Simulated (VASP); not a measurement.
# Si32C33 (a cell with a defect) in VASP: single point with r2SCAN

Aim: the single point of Si32C33 (a cell with a defect) with r2SCAN.

All numbers are computed with VASP 6.6.1; they aren't measurements. Logs are shortened: lines on timing, memory, paths and dates and some standing lists are left out, and cuts for length are marked.

## (1) The cell of the first run

The cell holds a defect, 65 atoms: a = 8.714 Å, b = 8.714 Å, c = 8.714 Å, α = 90.00°, β = 90.00°, γ = 90.00°.

## (2) Single point, r2SCAN

POSCAR reads:

```
Si32C33
1.0
    8.7137060000      0.0000000000      0.0000000000
    0.0000000000      8.7137060000      0.0000000000
    0.0000000000      0.0000000000      8.7137060000
Si C
32 33
Direct
    0.0011980000      0.0011100000      0.0012330000
    0.0030350000      0.0029380000      0.4991170000
    0.0030970000      0.4989580000      0.0031500000
    0.0011890000      0.5006920000      0.5007760000
    0.4989930000      0.0030320000      0.0031720000
    0.5007660000      0.0011060000      0.5007450000
    0.5007330000      0.5006460000      0.0012800000
    0.4660170000      0.4658450000      0.4660080000
    0.2495460000      0.2494620000      0.9994020000
    0.2439470000      0.2438910000      0.4980380000
    0.2500400000      0.7511410000      0.0015680000
    0.2491770000      0.7495850000      0.5005980000
    0.7512280000      0.2499990000      0.0015140000
    0.7496870000      0.2490370000      0.5005810000
    0.7520890000      0.7519830000      0.0045950000
    0.7678220000      0.7677790000      0.4915210000
    0.2495320000      0.9992530000      0.2496190000
    0.2500240000      0.0014720000      0.7512300000
    0.2439480000      0.4979000000      0.2440420000
    0.2491900000      0.5004300000      0.7497130000
    0.7512080000      0.0014020000      0.2501100000
    0.7521000000      0.0044430000      0.7521030000
    0.7496890000      0.5004230000      0.2491980000
    0.7678780000      0.4913360000      0.7680470000
    0.9993560000      0.2494330000      0.2496150000
    0.0015390000      0.2499680000      0.7512330000
    0.0015210000      0.7511090000      0.2501010000
    0.0045570000      0.7520100000      0.7521220000
    0.4979710000      0.2438420000      0.2439900000
    0.5004910000      0.2491100000      0.7496820000
    0.5005020000      0.7495730000      0.2492550000
    0.4914330000      0.7678350000      0.7680600000
    0.1257810000      0.1256820000      0.1257850000
    0.1244890000      0.1244180000      0.6267500000
    0.1245360000      0.6266900000      0.1245360000
    0.1256950000      0.6257180000      0.6258680000
    0.6268020000      0.1244330000      0.1245130000
    0.6257820000      0.1255700000      0.6258560000
    0.6258100000      0.6257350000      0.1257450000
    0.5807620000      0.5805080000      0.5803700000
    0.3747380000      0.3746650000      0.1240000000
    0.3671480000      0.3670820000      0.6251800000
    0.3761290000      0.8754710000      0.1261350000
    0.3763560000      0.8752990000      0.6255190000
    0.8755890000      0.3760300000      0.1261040000
    0.8753710000      0.3762750000      0.6255220000
    0.8769040000      0.8768000000      0.1272710000
    0.8819190000      0.8818250000      0.6287690000
    0.3747420000      0.1238460000      0.3748100000
    0.3761090000      0.1260070000      0.8755920000
    0.3671700000      0.6250670000      0.3672470000
    0.3763070000      0.6253560000      0.8754300000
    0.8755780000      0.1259570000      0.3761610000
    0.8768760000      0.1271840000      0.8768660000
    0.8753970000      0.6254270000      0.3763540000
    0.8819660000      0.6286400000      0.8820220000
    0.1239050000      0.3746670000      0.3748040000
    0.1260890000      0.3760360000      0.8756110000
    0.1260790000      0.8754790000      0.3761730000
    0.1272810000      0.8768020000      0.8768820000
    0.6252290000      0.3670180000      0.3671670000
    0.6254330000      0.3762200000      0.8754260000
    0.6255100000      0.8753220000      0.3763470000
    0.6287460000      0.8819300000      0.8820750000
    0.6635400000      0.6635660000      0.6638890000
```

INCAR.step1 reads:

```
PREC     = Accurate       # precision mode
ENCUT    = 520            # plane-wave cutoff, eV
ISMEAR   = -1             # smearing method
SIGMA    = 0.05           # smearing width, eV
LREAL    = Auto         
LASPH    = True           # aspherical terms in the spheres
NELM     = 80             # most SCF steps
NELECT   = 258.0        
ISYM     = 0            
NBANDS   = 168            # bands
GGA      = PE             # functional
ALGO     = Normal         # electronic algorithm
EDIFF    = 1E-4           # SCF threshold, eV
LWAVE    = True           # write WAVECAR
LCHARG   = False          # write CHGCAR
```

INCAR.step2 reads:

```
PREC     = Accurate       # precision mode
ENCUT    = 520            # plane-wave cutoff, eV
EDIFF    = 1E-6           # SCF threshold, eV
ISMEAR   = -1             # smearing method
SIGMA    = 0.05           # smearing width, eV
LREAL    = Auto         
LASPH    = True           # aspherical terms in the spheres
NELM     = 80             # most SCF steps
ALGO     = Normal         # electronic algorithm
ISIF     = 2              # what is computed and relaxed
LWAVE    = False          # write WAVECAR
LCHARG   = False          # write CHGCAR
METAGGA  = R2SCAN         # meta-GGA
LMIXTAU  = True         
NELECT   = 258.0        
ISYM     = 0            
NBANDS   = 168            # bands
ISTART   = 1
```

KPOINTS reads:

```
Automatic mesh
0
Gamma
  1 1 1
  0.25 0.25 0.25
```

Potentials or basis: VASP PAW PBE potentials, release 64 (Si, C).

The run is started by

```sh
$ cat potpaw_PBE.64/Si/POTCAR potpaw_PBE.64/C/POTCAR > POTCAR
$ cp INCAR.step1 INCAR
$ mpirun -np 1 vasp_std > vasp.out
$ cp INCAR.step2 INCAR
$ mpirun -np 1 vasp_std > vasp.out
```

OUTCAR:

```text
PREC = Accurate
   ENCUT = 520
   EDIFF = 1E-6
   ISMEAR = -1
   LREAL = Auto
   LASPH = True
   NELM = 80
   ISIF = 2
   METAGGA = R2SCAN
   NELECT = 258.0
   ISYM = 0
   ISTART = 1

 ion  position               nearest neighbor table
   1  0.001  0.001  0.001-  33 1.88  47 1.88  60 1.89  54 1.89   9 3.06  25 3.06  17 3.06  28 3.07
                            22 3.07  15 3.07  11 3.07  18 3.07  26 3.07  13 3.07  21 3.07  27 3.07
   2  0.003  0.003  0.499-  34 1.86  48 1.87  53 1.88  59 1.88  16 2.90  10 2.97  17 3.06  25 3.06
                            18 3.08  26 3.08  14 3.08  12 3.08  21 3.09  27 3.09  22 3.10  28 3.11
   3  0.003  0.499  0.003-  35 1.86  56 1.87  45 1.88  58 1.88  24 2.90  19 2.97   9 3.06  25 3.06
                            27 3.08  11 3.08  23 3.08  20 3.08  13 3.09  26 3.09  15 3.11  28 3.11
   4  0.001  0.501  0.501-  36 1.88  57 1.89  55 1.89  46 1.89  12 3.06  20 3.06  19 3.08  10 3.08
                            27 3.09  26 3.09  16 3.09  24 3.09  25 3.10  28 3.10  23 3.10  14 3.10
   5  0.499  0.003  0.003-  37 1.86  64 1.87  43 1.88  50 1.88  32 2.90  29 2.97   9 3.06  17 3.06
                            21 3.08  13 3.08  31 3.08  30 3.08  11 3.09  18 3.09  15 3.11  22 3.11
   6  0.501  0.001  0.501-  38 1.88  49 1.89  63 1.89  44 1.89  14 3.06  30 3.06  29 3.08  10 3.08
                            21 3.09  18 3.09  16 3.09  32 3.09  17 3.10  22 3.10  31 3.10  12 3.10
   7  0.501  0.501  0.001-  39 1.88  41 1.89  62 1.89  52 1.89  23 3.06  31 3.06  29 3.08  19 3.08
                            13 3.09  11 3.09  24 3.09  32 3.09   9 3.10  15 3.10  20 3.10  30 3.10
   8  0.466  0.466  0.466-  40 1.73  42 1.85  51 1.85  61 1.85  29 2.75  10 2.75  19 2.75  30 3.13
                            14 3.13  23 3.13  31 3.13  20 3.13  12 3.13
   9  0.250  0.249  0.999-  58 1.88  50 1.88  33 1.88  41 1.89  29 3.04  19 3.04   5 3.06   3 3.06
                            18 3.06  26 3.06   1 3.06  25 3.08  17 3.08  20 3.08  30 3.08   7 3.10
  10  0.244  0.244  0.498-  34 1.85  42 1.88  57 1.88  49 1.88   8 2.75   2 2.97  25 3.04  17 3.04
                            26 3.05  18 3.05   4 3.08   6 3.08  19 3.13  29 3.13  30 3.13  20 3.13
  11  0.250  0.751  0.002-  35 1.88  60 1.88  43 1.89  52 1.90  32 2.93  28 3.05  19 3.06  17 3.06
                            27 3.06  31 3.07   1 3.07   3 3.08  18 3.08   5 3.09   7 3.09  20 3.10
  12  0.249  0.750  0.501-  36 1.87  59 1.88  51 1.89  44 1.90  28 3.06   4 3.06  27 3.07  20 3.07
                             2 3.08  17 3.08  18 3.10  31 3.10   6 3.10   8 3.13  19 3.13  32 3.15
  13  0.751  0.250  0.002-  37 1.88  54 1.88  45 1.89  62 1.90  24 2.93  22 3.05  29 3.06  25 3.06
                            21 3.06  23 3.07   1 3.07   5 3.08  26 3.08   3 3.09   7 3.09  30 3.10
  14  0.750  0.249  0.501-  38 1.87  53 1.88  61 1.89  46 1.90  22 3.06   6 3.06  21 3.07  30 3.07
                             2 3.08  25 3.08  26 3.10  23 3.10   4 3.10   8 3.13  29 3.13  24 3.15
  15  0.752  0.752  0.005-  47 1.87  39 1.88  56 1.89  64 1.89  21 3.05  27 3.05  23 3.06  31 3.06
                             1 3.07  24 3.07  32 3.07   7 3.10   3 3.11   5 3.11  28 3.11  22 3.11
  16  0.768  0.768  0.492-  48 1.85  63 1.85  55 1.85  65 1.98  40 2.43   2 2.90  21 2.93  27 2.93
                            22 3.07  28 3.07   6 3.09   4 3.09  31 3.15  23 3.15
  17  0.250  0.999  0.250-  59 1.88  43 1.88  33 1.88  49 1.89  29 3.04  10 3.04   5 3.06   2 3.06
[... 23 lines left out ...]
  29  0.498  0.244  0.244-  37 1.85  61 1.88  49 1.88  41 1.88   8 2.75   5 2.97   9 3.04  17 3.04
                            21 3.06  13 3.06   6 3.08   7 3.08  10 3.13  19 3.13  23 3.13  14 3.13
  30  0.500  0.249  0.750-  38 1.87  50 1.88  42 1.89  62 1.90  22 3.06   6 3.06  18 3.07  14 3.07
                             5 3.08   9 3.08  13 3.10  20 3.10   7 3.10   8 3.13  10 3.13  24 3.15
  31  0.501  0.750  0.249-  39 1.87  43 1.88  51 1.89  63 1.90  15 3.06   7 3.06  11 3.07  23 3.07
                             5 3.08  17 3.08  21 3.10  12 3.10   6 3.10   8 3.13  19 3.13  16 3.15
  32  0.491  0.768  0.768-  64 1.85  52 1.85  44 1.85  65 1.97  40 2.44   5 2.90  11 2.93  18 2.93
                            15 3.07  22 3.07   7 3.09   6 3.09  20 3.15  12 3.15
  33  0.126  0.126  0.126-   1 1.88   9 1.88  25 1.88  17 1.88
  34  0.124  0.124  0.627-  10 1.85   2 1.86  18 1.88  26 1.88
  35  0.125  0.627  0.125-  19 1.85   3 1.86  11 1.88  27 1.88
  36  0.126  0.626  0.626-  12 1.87  20 1.87  28 1.88   4 1.88
  37  0.627  0.124  0.125-  29 1.85   5 1.86  13 1.88  21 1.88
  38  0.626  0.126  0.626-  14 1.87  30 1.87  22 1.88   6 1.88
  39  0.626  0.626  0.126-  23 1.87  31 1.87  15 1.88   7 1.88
  40  0.581  0.581  0.580-  65 1.25   8 1.73  16 2.43  24 2.44  32 2.44
  41  0.375  0.375  0.124-  29 1.88  19 1.88   7 1.89   9 1.89
  42  0.367  0.367  0.625-   8 1.85  10 1.88  30 1.89  20 1.89
  43  0.376  0.875  0.126-  31 1.88   5 1.88  17 1.88  11 1.89
  44  0.376  0.875  0.626-  32 1.85   6 1.89  12 1.90  18 1.90
[... 224 lines left out ...]
   EDIFF  = 0.1E-05   stopping-criterion for ELM
   LREAL  =      T    real-space projection
   EDIFFG = 0.1E-04   stopping-criterion for IOM
   NSW    =      0    number of steps for IOM
   IBRION =     -1    ionic relax: 0-MD 1-quasi-New 2-CG
   NFREE  =      0    steps in history (QN), initial steepest desc. (CG)
   ISIF   =      2    stress and relaxation
   ISYM   =      0    0-nonsym 1-usesym 2-fastsym
   POTIM  = 0.5000    time-step for ionic-motion
   TEBEG  =    0.0;   TEEND  =   0.0 temperature during run
   PSTRESS=    0.0 pullay stress
   NELECT =     258.0000    total number of electrons
   NUPDOWN=      -1.0000    fix difference up-down
   EMIN   =  10.00;   EMAX   =-10.00  energy-range for DOS
   EFERMI =   0.00;   METHOD = LEGACY
   ISMEAR =    -1;   SIGMA  =   0.05  broadening in eV -4-tet -1-fermi 0-gaus
   EFERMI_NEDOS =   21; number of points for ismear=-14 and -15
   IALGO  =     38    algorithm
   IMIX   =      4    mixing-type and parameters
     AMIX     =   0.40;   BMIX     =  1.00
     AMIX_MAG =   1.60;   BMIX_MAG =  1.00
  volume/ion in A,a.u.               =      10.18        68.69
  Fermi-wavevector in a.u.,A,eV,Ry     =   1.196039  2.260185 19.463245  1.430508
  Thomas-Fermi vector in A             =   2.331989
   LORBIT       =      0    0 simple, 1 ext, 2 COOP (PROOUT), +10 PAW based schemes
   METAGGA = R2SCAN    functional components
   LHFCALC =     F    Hartree Fock is set to
   AEXX    =    0.0000 exact exchange contribution
   IVDW    =     0    specifies the selected vdW correction
   LEPSILON=     F    determine dielectric tensor
   LRPA    =     F    only Hartree local field effects (RPA)
 non-spin polarized calculation
  energy-cutoff  :      520.00
  volume of cell :      661.62
 maximum number of plane-waves:     17779
 NGX is ok and might be reduce to    70

 number of electron     257.9999977 magnetization

 Free energy of the ion-electron system (eV)
  ---------------------------------------------------
  ext. energy  EPLUGINS =         0.00000000
  ---------------------------------------------------
  free energy    TOTEN  =      -640.19472360 eV

  energy without entropy =     -640.19472340  energy(sigma->0) =     -640.19472350

 E-fermi :   8.7302     XC(G=0): -11.9569

 val. band max:        7.8965280255   @ k =  -0.2500  -0.2500   0.2500
 cond. band min:       9.5509893022   @ k =  -0.2500   0.2500   0.2500
 fundamental gap:      1.6544612767
 Fermi energy:         8.7302232255

 k-point     1 :       0.2500    0.2500    0.2500
  band No.  band energies     occupation
      1      -9.7422      2.00000
      2      -7.7073      2.00000
      3      -6.9931      2.00000
      4      -6.9918      2.00000
      5      -6.7789      2.00000
      6      -6.2083      2.00000
[... 565 lines left out ...]
    140      12.7605      0.00000
    141      12.9387      0.00000
 [bands above 141 left out]

------------------------ aborting loop because EDIFF is reached ----------------------------------------

  FORCE on cell =-STRESS in cart. coord.  units (eV):
  Direction    XX          YY          ZZ          XY          YZ          ZX
  --------------------------------------------------------------------------------------
  -------------------------------------------------------------------------------------
  Total       -8.3059882     -8.2741488     -8.2405321      5.0570843      5.0788235      5.0557686
  in kB      -20.1137563    -20.0366541    -19.9552481     12.2462203     12.2988638     12.2430343
  external PRESSURE =     -20.0352195 kB  Pullay stress =       0.0000000 kB

 VOLUME and BASIS-vectors are now :
 -----------------------------------------------------------------------------
  energy-cutoff  :      520.00
  volume of cell :      661.62
      direct lattice vectors                 reciprocal lattice vectors
     8.713706000  0.000000000  0.000000000     0.114761733  0.000000000  0.000000000
     0.000000000  8.713706000  0.000000000     0.000000000  0.114761733  0.000000000
     0.000000000  0.000000000  8.713706000     0.000000000  0.000000000  0.114761733

 POSITION                                       TOTAL-FORCE (eV/Angst)
 -----------------------------------------------------------------------------------
      0.01044      0.00967      0.01074         0.043345      0.046590      0.039383
      0.02645      0.02560      4.34916         0.056102      0.055190      0.132423
      0.02699      4.34777      0.02745         0.052210      0.143875      0.044627
      0.01036      4.36288      4.36361         0.060818      0.018048      0.026727
      4.34808      0.02642      0.02764         0.156660      0.048048      0.041486
      4.36353      0.00964      4.36334         0.015414      0.062392      0.031157
[... 57 lines left out ...]
      5.47871      7.68488      7.68614        -0.199913     -0.116876     -0.118927
      5.78189      5.78212      5.78493        -0.555285     -0.559678     -0.571522
 -----------------------------------------------------------------------------------
    total drift:                                0.042809      0.045215      0.013878

  FREE ENERGIE OF THE ION-ELECTRON SYSTEM (eV)
  ---------------------------------------------------
  free  energy   TOTEN  =      -640.1947235992 eV

  energy  without entropy=     -640.1947234044  energy(sigma->0) =     -640.19472350
```

Wall time 23 min (1 thread of Intel Xeon 6975P-C (Granite Rapids), shared host); peak memory 0.91 GiB.

What came out:

| Quantity | Value |
| --- | --- |
| Free energy | -640.1947 eV |
| Largest force | 0.974 eV/Å |

Forces on the atoms (eV/Å):
```
Si   0.043  0.047  0.039
Si   0.056  0.055  0.132
Si   0.052  0.144  0.045
Si   0.061  0.018  0.027
Si   0.157  0.048  0.041
Si   0.015  0.062  0.031
Si   0.020  0.023  0.061
Si   0.079  0.075  0.064
Si   0.048  0.049  0.050
Si   0.027  0.024  0.152
Si  -0.013  0.049  0.082
Si   0.001  0.019  0.003
Si   0.049 -0.026  0.090
Si   0.018  0.004  0.003
Si   0.065  0.073  0.039
Si   0.109  0.100 -0.033
Si   0.047  0.053  0.043
Si  -0.007  0.079  0.049
Si   0.030  0.162  0.022
Si  -0.006  0.005  0.020
Si   0.056  0.092 -0.029
Si   0.055  0.040  0.075
Si   0.018  0.003  0.001
Si   0.108 -0.024  0.087
Si   0.051  0.048  0.041
Si   0.081 -0.012  0.051
Si   0.086  0.058 -0.020
Si   0.035  0.058  0.069
Si   0.169  0.031  0.027
Si   0.007 -0.011  0.022
Si   0.007  0.019 -0.007
Si  -0.023  0.109  0.094
C   -0.052 -0.052 -0.042
C   -0.039 -0.040 -0.122
C   -0.041 -0.132 -0.030
C   -0.024 -0.035 -0.038
C   -0.136 -0.039 -0.029
C   -0.031 -0.020 -0.039
C   -0.038 -0.040 -0.021
C    0.551  0.554  0.569
C   -0.045 -0.047 -0.069
C    0.044  0.041 -0.080
C   -0.045 -0.053 -0.040
C    0.016 -0.065  0.017
C   -0.055 -0.040 -0.040
C   -0.066  0.015  0.015
C   -0.069 -0.072 -0.016
C   -0.114 -0.115 -0.192
C   -0.048 -0.069 -0.050
C   -0.043 -0.040 -0.053
C    0.036 -0.086  0.033
C    0.021  0.017 -0.062
C   -0.058 -0.041 -0.037
C   -0.062 -0.026 -0.062
C   -0.075  0.008  0.021
C   -0.111 -0.193 -0.114
C   -0.068 -0.046 -0.047
C   -0.043 -0.040 -0.055
C   -0.044 -0.059 -0.037
C   -0.028 -0.066 -0.062
C   -0.094  0.036  0.039
C    0.013  0.021 -0.064
C    0.003 -0.072  0.022
C   -0.200 -0.117 -0.119
C   -0.555 -0.560 -0.572
```

Caveat: the cell carries a net charge on a neutralising background, which shifts energy and pressure; the cell is charged against a uniform background, so pressure and absolute levels hang on convention; the PAW data sets were made with another functional, which shifts forces and pressure a little.
